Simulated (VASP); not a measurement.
# As (R-3m) in VASP: notebook

Aim: see how the results for As move with the level of theory and the settings. Levels: PBE+D3(BJ), r2SCAN+rVV10, PBE. Tasks: relaxation of cell and atoms, single point.

Program: VASP 6.6.1. These are calculated values, not measurements. Logs are shortened: lines on timing, memory, paths and dates and some standing lists are left out, and cuts for length are marked.

### 1 The cell of the first run

Symmetry: R-3m, No. 166, trigonal system. Conventional cell: a = 3.762 Å, b = 3.762 Å, c = 10.542 Å, α = 90.00°, β = 90.00°, γ = 120.00°. As (site symmetry 3m) has 6 As at 2.51 to 3.14 Å within 3.3 Å.

### 2 Relaxation of cell and atoms, PBE+D3(BJ)

Contents of INCAR:

```
PREC = Accurate
ENCUT = 600
EDIFF = 1E-6
ISMEAR = -1
SIGMA = 0.02
LREAL = False
LASPH = True
NELM = 80
ALGO = Normal
ISIF = 3
LWAVE = False
LCHARG = False
GGA = PE
IVDW = 12
IBRION = 2
NSW = 80
EDIFFG = -0.005
```

Contents of KPOINTS:

```
Automatic mesh
0
Gamma
  8 8 8
```

Contents of POSCAR:

```
As
1.0
    1.8807968987      1.0858785957      3.5140619945
   -1.8807968987      1.0858785957      3.5140619945
    0.0000000000     -2.1717571915      3.5140619945
As
2
Direct
    0.7740000000      0.7740000000      0.7740000000
    0.2260000000      0.2260000000      0.2260000000
```

Potentials or basis: VASP PAW PBE potentials, release 64 (As).

Run with:

```sh
$ cat potpaw_PBE.64/As/POTCAR > POTCAR
$ mpirun -np 1 vasp_std > vasp.out
```

OUTCAR:

```text
PREC = Accurate
   ENCUT = 600
   EDIFF = 1E-6
   ISMEAR = -1
   LREAL = False
   LASPH = True
   NELM = 80
   ISIF = 3
   GGA = PE
   IVDW = 12
   IBRION = 2
   NSW = 80
   EDIFFG = -0.005
 IVDW          = 12

 ion  position               nearest neighbor table
   1  0.774  0.774  0.774-   2 2.51   2 2.51   2 2.51
   2  0.226  0.226  0.226-   1 2.51   1 2.51   1 2.51

  LATTYP: Found a trigonal (rhomboedric) cell.
 ALAT       =     4.1310000000
 COS(alpha) =     0.5854247172

  Lattice vectors:

 A1 = (   1.8807968987,   1.0858785957,   3.5140619945)
 A2 = (  -1.8807968987,   1.0858785957,   3.5140619945)
 A3 = (   0.0000000000,  -2.1717571915,   3.5140619945)

Analysis of symmetry for initial positions (statically):
=====================================================================
 Subroutine PRICEL returns:
 Original cell was already a primitive cell.

 Routine SETGRP: Setting up the symmetry group for a
 trigonal (rhombohedral) supercell.

 Subroutine GETGRP returns: Found 12 space group operations
 (whereof 12 operations were pure point group operations)
 out of a pool of 12 trial point group operations.

The static configuration has the point symmetry D_3d.

Analysis of symmetry for dynamics (positions and initial velocities):
=====================================================================
 Subroutine PRICEL returns:
 Original cell was already a primitive cell.

 Routine SETGRP: Setting up the symmetry group for a
 trigonal (rhombohedral) supercell.

 Subroutine GETGRP returns: Found 12 space group operations
 (whereof 12 operations were pure point group operations)
 out of a pool of 12 trial point group operations.

The dynamic configuration has the point symmetry D_3d.

 Subroutine INISYM returns: Found 12 space group operations
 (whereof 12 operations are pure point group operations),
 and found     1 'primitive' translations

----------------------------------------------------------------------------------------

                                     Primitive cell

  volume of cell :      43.0610

  direct lattice vectors                    reciprocal lattice vectors
     1.880796899  1.085878596  3.514061995     0.265844760  0.153485544  0.094856987
    -1.880796899  1.085878596  3.514061995    -0.265844760  0.153485544  0.094856987
     0.000000000 -2.171757191  3.514061995     0.000000000 -0.306971087  0.094856987

  length of vectors
     4.131000000  4.131000000  4.131000000     0.321292852  0.321292852  0.321292852

  position of ions in fractional coordinates (direct lattice)
     0.774000000  0.774000000  0.774000000
     0.226000000  0.226000000  0.226000000

  ion indices of the primitive-cell ions
   primitive index   ion index
                 1           1
                 2           2

----------------------------------------------------------------------------------------

 KPOINTS: Automatic mesh

Automatic generation of k-mesh.
 Grid dimensions read from file:
 generate k-points for:    8    8    8

 Generating k-lattice:

  Cartesian coordinates                     Fractional coordinates (reciprocal lattice)
     0.033230595  0.019185693  0.011857123     0.125000000  0.000000000 -0.000000000
    -0.033230595  0.019185693  0.011857123     0.000000000  0.125000000 -0.000000000
     0.000000000 -0.038371386  0.011857123    -0.000000000 -0.000000000  0.125000000

  Length of vectors
     0.040161606  0.040161606  0.040161606

  Shift w.r.t. Gamma in fractional coordinates (k-lattice)
     0.000000000  0.000000000  0.000000000

 Subroutine IBZKPT returns following result:
 ===========================================

 Found     65 irreducible k-points:

 Following reciprocal coordinates:
            Coordinates               Weight
  0.000000  0.000000  0.000000      1.000000
  0.125000  0.000000 -0.000000      6.000000
  0.250000  0.000000 -0.000000      6.000000
  0.375000  0.000000  0.000000      6.000000
  0.500000  0.000000 -0.000000      3.000000
  0.125000  0.125000 -0.000000      6.000000
[... 16 lines left out ...]
  0.250000  0.125000  0.125000      6.000000
  0.375000  0.125000  0.125000      6.000000
 [... further k-points ...]
   k-points           NKPTS =     65   k-points in BZ     NKDIM =     65   number of bands    NBANDS=      9
   number of dos      NEDOS =    301   number of ions     NIONS =      2
   total plane-waves  NPLWV =  46656
   dimension x,y,z NGX =    36 NGY =   36 NGZ =   36
   dimension x,y,z NGXF=    72 NGYF=   72 NGZF=   72
   ions per type =               2
   NGX,Y,Z   is equivalent  to a cutoff of  14.49, 14.49, 14.49 a.u.
   NGXF,Y,Z  is equivalent  to a cutoff of  28.98, 28.98, 28.98 a.u.
 SYSTEM =  unknown system
   PREC   = accura    normal or accurate (medium, high low for compatibility)
   ISTART =      0    job   : 0-new  1-cont  2-samecut
   ICHARG =      2    charge: 1-file 2-atom 10-const
   ISPIN  =      1    spin polarized calculation?
   LNONCOLLINEAR =      F non collinear calculations
   LSORBIT =      F    spin-orbit coupling
   LASPH  =      T    aspherical Exc in radial PAW
   ENCUT  =  600.0 eV  44.10 Ry    6.64 a.u.   8.25  8.25  8.25*2*pi/ulx,y,z
   NELM   =     80;   NELMIN=  2; NELMDL= -5     # of ELM steps
   EDIFF  = 0.1E-05   stopping-criterion for ELM
   LREAL  =      F    real-space projection
   EDIFFG = -.5E-02   stopping-criterion for IOM
   NSW    =     80    number of steps for IOM
   IBRION =      2    ionic relax: 0-MD 1-quasi-New 2-CG
   NFREE  =      1    steps in history (QN), initial steepest desc. (CG)
   ISIF   =      3    stress and relaxation
   ISYM   =      2    0-nonsym 1-usesym 2-fastsym
   POTIM  = 0.5000    time-step for ionic-motion
   TEBEG  =    0.0;   TEEND  =   0.0 temperature during run
   PSTRESS=    0.0 pullay stress
   NELECT =      10.0000    total number of electrons
   NUPDOWN=      -1.0000    fix difference up-down
   EMIN   =  10.00;   EMAX   =-10.00  energy-range for DOS
   EFERMI =   0.00;   METHOD = LEGACY
   ISMEAR =    -1;   SIGMA  =   0.02  broadening in eV -4-tet -1-fermi 0-gaus
   EFERMI_NEDOS =   21; number of points for ismear=-14 and -15
   IALGO  =     38    algorithm
   IMIX   =      4    mixing-type and parameters
     AMIX     =   0.40;   BMIX     =  1.00
     AMIX_MAG =   1.60;   BMIX_MAG =  1.00
  volume/ion in A,a.u.               =      21.53       145.29
  Fermi-wavevector in a.u.,A,eV,Ry     =   1.006268  1.901570 13.776916  1.012575
  Thomas-Fermi vector in A             =   2.138999
   LORBIT       =      0    0 simple, 1 ext, 2 COOP (PROOUT), +10 PAW based schemes
   GGA     = PE    functional components
   LHFCALC =     F    Hartree Fock is set to
   AEXX    =    0.0000 exact exchange contribution
   IVDW    =    12    specifies the selected vdW correction
   LEPSILON=     F    determine dielectric tensor
   LRPA    =     F    only Hartree local field effects (RPA)
 conjugate gradient relaxation of ions
 non-spin polarized calculation
  energy-cutoff  :      600.00
  volume of cell :       43.06
 maximum number of plane-waves:      1457
 NGX is ok and might be reduce to    36

--------------------------------------- Ionic step        1  -------------------------------------------

 number of electron      10.0000000 magnetization

 Free energy of the ion-electron system (eV)
  ---------------------------------------------------
  ext. energy  EPLUGINS =         0.00000000
  ---------------------------------------------------
  free energy    TOTEN  =        -9.32585001 eV

  energy without entropy =       -9.32534828  energy(sigma->0) =       -9.32559915

------------------------ aborting loop because EDIFF is reached ----------------------------------------

 Edisp (eV)   -0.83946

 E8    (eV) :    -0.3557
[... 105 lines left out ...]
  FREE ENERGIE OF THE ION-ELECTRON SYSTEM (eV)
  ---------------------------------------------------
  free  energy   TOTEN  =       -10.1753336069 eV

  energy  without entropy=      -10.1748529548  energy(sigma->0) =      -10.17509328

 E-fermi :   5.6732     XC(G=0):  -9.9966

 val. band max:        5.5383334246   @ k =   0.3750   0.1250   0.1250
 cond. band min:       5.6928242861   @ k =   0.5000   0.0000  -0.0000
 fundamental gap:      0.1544908615
 Fermi energy:         5.6732447623

 k-point     1 :       0.0000    0.0000    0.0000
  band No.  band energies     occupation
      1      -9.5059      2.00000
      2      -0.3175      2.00000
      3       2.9401      2.00000
      4       3.5221      2.00000
      5       3.5221      2.00000
      6       7.3727      0.00000
      7       8.4723      0.00000
      8       8.4723      0.00000
      9      12.2173      0.00000
[... 265 lines left out ...]
 k-point    24 :       0.3750    0.1250    0.1250
  band No.  band energies     occupation
      1      -8.3651      2.00000
      2      -3.2219      2.00000
      3       1.3401      2.00000
      4       3.3728      2.00000
      5       5.5383      1.99765
      6       5.7114      0.25827
      7       6.8294      0.00000
      8       8.9294      0.00000
      9      11.7925      0.00000

 [... further k-points ...]

[... ionic steps 4 to 13 ...]

--------------------------------------- Ionic step       14  -------------------------------------------

 number of electron      10.0000000 magnetization

------------------------ aborting loop because EDIFF is reached ----------------------------------------
[... 75 lines left out ...]
--------------------------------------- Ionic step       16  -------------------------------------------

 number of electron      10.0000000 magnetization

 Free energy of the ion-electron system (eV)
  ---------------------------------------------------
  ext. energy  EPLUGINS =         0.00000000
  ---------------------------------------------------
  free energy    TOTEN  =        -9.32305563 eV

  energy without entropy =       -9.32252620  energy(sigma->0) =       -9.32279091

 E-fermi :   5.8435     XC(G=0): -10.1207

 val. band max:        5.8384146035   @ k =   0.3750   0.1250   0.1250
 cond. band min:       5.9132068325   @ k =   0.3750   0.1250   0.1250
 fundamental gap:      0.0747922290
 Fermi energy:         5.8435207826

 k-point     1 :       0.0000    0.0000    0.0000
  band No.  band energies     occupation
      1      -9.3853      2.00000
      2       0.1390      2.00000
      3       3.3843      2.00000
      4       3.6218      2.00000
      5       3.6218      2.00000
      6       7.8333      0.00000
      7       8.8466      0.00000
      8       8.8466      0.00000
      9      12.1875      0.00000
[... 265 lines left out ...]
 k-point    24 :       0.3750    0.1250    0.1250
  band No.  band energies     occupation
      1      -8.1930      2.00000
      2      -3.0405      2.00000
      3       1.6544      2.00000
      4       3.6593      2.00000
      5       5.8384      1.12697
      6       5.9132      0.05952
      7       6.8076      0.00000
      8       9.3434      0.00000
      9      11.9055      0.00000

 [... further k-points ...]

------------------------ aborting loop because EDIFF is reached ----------------------------------------

 Edisp (eV)   -0.86426

 E8    (eV) :    -0.3662
[... 25 lines left out ...]
  FREE ENERGIE OF THE ION-ELECTRON SYSTEM (eV)
  ---------------------------------------------------
  free  energy   TOTEN  =       -10.1873184675 eV

  energy  without entropy=      -10.1867890351  energy(sigma->0) =      -10.18705375

 reached required accuracy - stopping structural energy minimisation
```

Wall time 4 min (1 thread of Intel Xeon Platinum 8488C (Sapphire Rapids), shared host); peak memory 0.22 GiB.

What came out:

| Item | Value |
| --- | --- |
| Free energy | -10.1873 eV |
| Relaxed volume | 20.94 Å³/atom |
| Relaxed cell | a = 4.011 Å, b = 4.011 Å, c = 4.011 Å, α = 56.46°, β = 56.46°, γ = 56.46° |
| Space group after relaxing (to 0.1 Å) | R-3m (No. 166) |
| Energy gained by relaxing | 11.0 meV/atom |
| Ionic steps | 16 |
| Pressure after relaxing | 0.0 GPa |
| Band gap on the k mesh | zero (bands 5 and 6 overlap by 0.42 eV) |
| Dispersion energy per atom | -0.432 eV |

Forces on the atoms (eV/Å):
```
As   0.000  0.000  0.003
As   0.000  0.000 -0.003
```

Step by step:
| step | energy change (eV) | largest force (eV/Å) | pressure (GPa) | volume (Å³) |
| --- | --- | --- | --- | --- |
| 1 | 0.0000 | 0.4790 | 0.84 | 43.06 |
| 2 | -0.0091 | 0.0301 | -1.62 | 43.76 |
| 3 | -0.0100 | 0.0831 | -1.06 | 43.60 |
| 4 | -0.0157 | 0.0472 | -0.52 | 42.92 |
| 5 | -0.0186 | 0.0014 | 0.59 | 41.76 |
| 6 | -0.0188 | 0.0165 | 0.31 | 42.03 |
| 7 | -0.0199 | 0.0559 | -0.12 | 42.09 |
| 8 | -0.0200 | 0.0934 | -0.30 | 42.12 |
| 9 | -0.0210 | 0.0849 | -0.16 | 42.00 |
| 10 | -0.0212 | 0.0176 | 0.11 | 41.66 |
| 11 | -0.0219 | 0.0445 | -0.07 | 41.85 |
| 12 | -0.0219 | 0.0297 | -0.02 | 41.80 |
| 13 | -0.0219 | 0.0330 | -0.03 | 41.81 |
| 14 | -0.0220 | 0.0157 | 0.05 | 41.81 |
| 15 | -0.0220 | 0.0082 | 0.09 | 41.82 |
| 16 | -0.0220 | 0.0030 | 0.00 | 41.88 |

Final structure:
```
As
1.0
     1.89701    1.09524    3.35957
    -1.89701    1.09524    3.35957
     0.00000   -2.19048    3.35957
As
2
Direct
  0.76976 0.76976 0.76976
  0.23024 0.23024 0.23024
```

Levels at points of the mesh, in eV from the Fermi level:
```
           k point  band 1  band 2  band 3  band 4  band 5  band 6  band 7  band 8  band 9
(0.00, 0.00, 0.00)  -15.23   -5.70   -2.46   -2.22   -2.22    1.99    3.00    3.00    6.34
(0.50, 0.00, 0.00)  -12.40  -11.40   -2.70   -2.48   -0.43   -0.42    0.19    0.77    9.34
(0.50, 0.50, 0.00)  -12.36   -9.64   -6.44   -4.45   -4.42    1.49    5.58    6.59    7.58
(0.50, 0.50, 0.50)  -13.54  -10.47   -1.86   -1.86   -0.80    0.23    0.23    1.41    8.39
```

### 3 Relaxation of cell and atoms, r2SCAN+rVV10

This run uses another cell than the first one, of 20.92 Å³/atom.

Contents of POSCAR:

```
As
1.0
    1.8944516603      1.0937621760      3.3654717488
   -1.8944516603      1.0937621760      3.3654717488
    0.0000000000     -2.1875243521      3.3654717488
As
2
Direct
    0.7700882050      0.7700882050      0.7700882050
    0.2299117950      0.2299117950      0.2299117950
```

Contents of INCAR.step1:

```
SYSTEM = As
  ALGO = Normal
  EDIFF = 1E-4
  ENCUT = 600
  GGA = PE
  ISMEAR = -1
  LASPH = .TRUE.
  LCHARG = .FALSE.
  LREAL = .FALSE.
  LWAVE = .TRUE.
  NELM = 80
  PREC = Accurate
  SIGMA = 0.02
```

Contents of INCAR.step2:

```
SYSTEM = As
  ALGO = Normal
  BPARAM = 11.95
  CPARAM = 0.0093
  EDIFF = 1E-6
  EDIFFG = -0.005
  ENCUT = 600
  IBRION = 2
  ISIF = 3
  ISMEAR = -1
  ISTART = 1
  IVDW_NL = 2
  LASPH = .TRUE.
  LCHARG = .FALSE.
  LMIXTAU = .TRUE.
  LREAL = .FALSE.
  LUSE_VDW = .TRUE.
  LWAVE = .FALSE.
  METAGGA = R2SCAN
  NELM = 80
  NSW = 80
  PREC = Accurate
  SIGMA = 0.02
```

Contents of KPOINTS:

```
k-points
0
G
  8 8 8
  0 0 0
```

Potentials or basis: VASP PAW PBE potentials, release 64 (As).

Run with:

```sh
$ cat potpaw_PBE.64/As/POTCAR > POTCAR
$ cp INCAR.step1 INCAR
$ mpirun -np 1 vasp_std > vasp.out
$ cp INCAR.step2 INCAR
$ mpirun -np 1 vasp_std > vasp.out
```

Run time: 19 min. Hardware: 1 thread of Intel Xeon Platinum 8488C (Sapphire Rapids), shared host; peak memory 0.32 GiB.

It converged, with:

```
Free energy                           : -29.2034 eV
Relaxed volume                        : 21.89 Å³/atom
Relaxed cell                          : a = 4.172 Å, b = 4.172 Å, c = 4.172 Å, α = 53.70°, β = 53.70°, γ = 53.70°
Space group after relaxing (to 0.1 Å) : R-3m (No. 166)
Energy gained by relaxing             : 8.6 meV/atom
Ionic steps                           : 17
Pressure after relaxing               : 0.0 GPa
Band gap on the k mesh                : zero (bands 5 and 6 overlap by 0.50 eV)
```

Forces on the atoms (eV/Å):
```
As   0.000  0.000 -0.002
As   0.000  0.000  0.002
```

The path:
| step | energy change (eV) | largest force (eV/Å) | pressure (GPa) | volume (Å³) |
| --- | --- | --- | --- | --- |
| 1 | 0.0000 | 0.1715 | 0.85 | 41.84 |
| 2 | -0.0064 | 0.1451 | 0.04 | 42.52 |
| 3 | -0.0096 | 0.1068 | -1.08 | 43.56 |
| 4 | -0.0131 | 0.0213 | -0.66 | 43.58 |
| 5 | -0.0153 | 0.1076 | -0.03 | 43.61 |
| 6 | -0.0153 | 0.1239 | 0.05 | 43.62 |
| 7 | -0.0165 | 0.0699 | 0.03 | 43.64 |
| 8 | -0.0171 | 0.0159 | 0.00 | 43.68 |
| 9 | -0.0171 | 0.0144 | 0.00 | 43.68 |
| 10 | -0.0171 | 0.0025 | 0.01 | 43.67 |
| 11 | -0.0171 | 0.0092 | 0.01 | 43.68 |
| 12 | -0.0171 | 0.0061 | 0.02 | 43.68 |
| 13 | -0.0171 | 0.0015 | 0.05 | 43.70 |
| 14 | -0.0171 | 0.0068 | 0.08 | 43.70 |
| 15 | -0.0171 | 0.0054 | 0.07 | 43.71 |
| 16 | -0.0171 | 0.0041 | 0.04 | 43.73 |
| 17 | -0.0171 | 0.0023 | 0.01 | 43.77 |

Final structure:
```
CELL_PARAMETERS angstrom
1.88413 1.08780 3.55970
-1.88413 1.08780 3.55970
0.00000 -2.17561 3.55970
ATOMIC_POSITIONS crystal
As 0.77369 0.77369 0.77369
As 0.22631 0.22631 0.22631
```

Levels at points of the mesh, in eV from the Fermi level:
```csv
k point,band 1,band 2,band 3,band 4,band 5,band 6,band 7,band 8,band 9
"(0.00, 0.00, 0.00)",-15.96,-6.37,-3.04,-2.48,-2.48,1.41,2.65,2.65,7.01
"(0.50, 0.00, 0.00)",-13.15,-11.83,-3.37,-3.37,-0.79,-0.48,0.14,1.17,9.16
"(0.50, 0.50, 0.00)",-13.12,-10.45,-6.46,-4.72,-4.62,1.37,5.24,6.88,7.13
"(0.50, 0.50, 0.50)",-14.70,-10.66,-2.21,-2.21,-0.72,0.52,0.52,1.62,8.27
```

Caveat: the PAW data sets were made with another functional, which shifts forces and pressure a little. Zero-point motion and thermal expansion aren't in these numbers.

### 4 Single point, PBE, non-collinear spin, zero start, spin-orbit coupling

This run uses another cell than the first one, of 21.84 Å³/atom.

Contents of INCAR:

```
SYSTEM = As
PREC = Accurate
ENCUT = 520
EDIFF = 1E-6
ISMEAR = -1
SIGMA = 0.02
LREAL = .FALSE.
LASPH = .TRUE.
NELM = 150
ALGO = Normal
ISIF = 2
LWAVE = .FALSE.
LCHARG = .FALSE.
MAGMOM = 0 0 0 0 0 0
LORBIT = 11
LSORBIT = .TRUE.
GGA_COMPAT = .FALSE.
LORBMOM = .TRUE.
GGA = PE
NBANDS = 22
```

Contents of KPOINTS:

```
Automatic mesh
0
G
  8 8 8
  0 0 0
```

Contents of POSCAR:

```
As
1.0
    1.8815830591      1.0863324857      3.5613725952
   -1.8815830591      1.0863324857      3.5613725952
    0.0000000000     -2.1726649714      3.5613725952
As
2
Direct
    0.7738769962      0.7738769962      0.7738769962
    0.2261230038      0.2261230038      0.2261230038
```

Run with:

```sh
$ cat potpaw_PBE.64/As/POTCAR > POTCAR
$ mpirun -np 1 vasp_ncl > vasp.out
```

Run time: 2 min. Hardware: 1 thread of Intel Xeon Platinum 8488C (Sapphire Rapids), shared host; peak memory 0.34 GiB.

The run converged. Its results:

```
Free energy                                           : -9.3638 eV
Pressure                                              : 3.0 GPa
Largest force                                         : 0.321 eV/Å
Net moment                                            : 0.00 μB per cell
Valence electrons inside the program's atomic spheres : As 2.71
```

Forces on the atoms (eV/Å):
```
As   0.000  0.000 -0.321
As   0.000  0.000  0.321
```

Stress tensor (GPa, compression positive):
```
3.40 0.00 0.00
0.00 3.40 0.00
0.00 0.00 2.33
```

Moments on the atoms (μB; x, y, z):
```
As  0.00 0.00 0.00
As  0.00 0.00 0.00
```

Caveat: the cell stands under pressure.

### 5 Overview

| task | level | spin | cell | cutoff (eV) | gap on the mesh (eV) | pressure (GPa) | relaxed volume (Å³/atom) |
| --- | --- | --- | --- | --- | --- | --- | --- |
| relaxation of cell and atoms | PBE+D3(BJ) | off | relaxed from a = 4.131 Å, angles 54.2°, 2 atoms, atomic positions A | 600 | none | 0.0 | 20.94 |
| relaxation of cell and atoms | r2SCAN+rVV10 | off | relaxed from a = 4.014 Å, angles 56.3°, 2 atoms, atomic positions B | 600 | none | 0.0 | 21.89 |
| single point | PBE | non-collinear, zero start, SOC | a = 4.172 Å, angles 53.6°, 2 atoms, atomic positions C | 520 | - | 3.0 | - |

Alike in all rows: potentials or basis VASP PAW PBE potentials, release 64 (As); k mesh 8 × 8 × 8; smearing fermi-dirac 0.02 eV.

Caveats: the PAW data sets were made with another functional, which shifts forces and pressure a little (at least some runs); the cell stands under pressure (at least some runs).

Total energies depend on the potentials used, so only differences within one code and one set of settings carry meaning.

The gap in the log of VASP goes by the Fermi energy; the results here count the filled bands.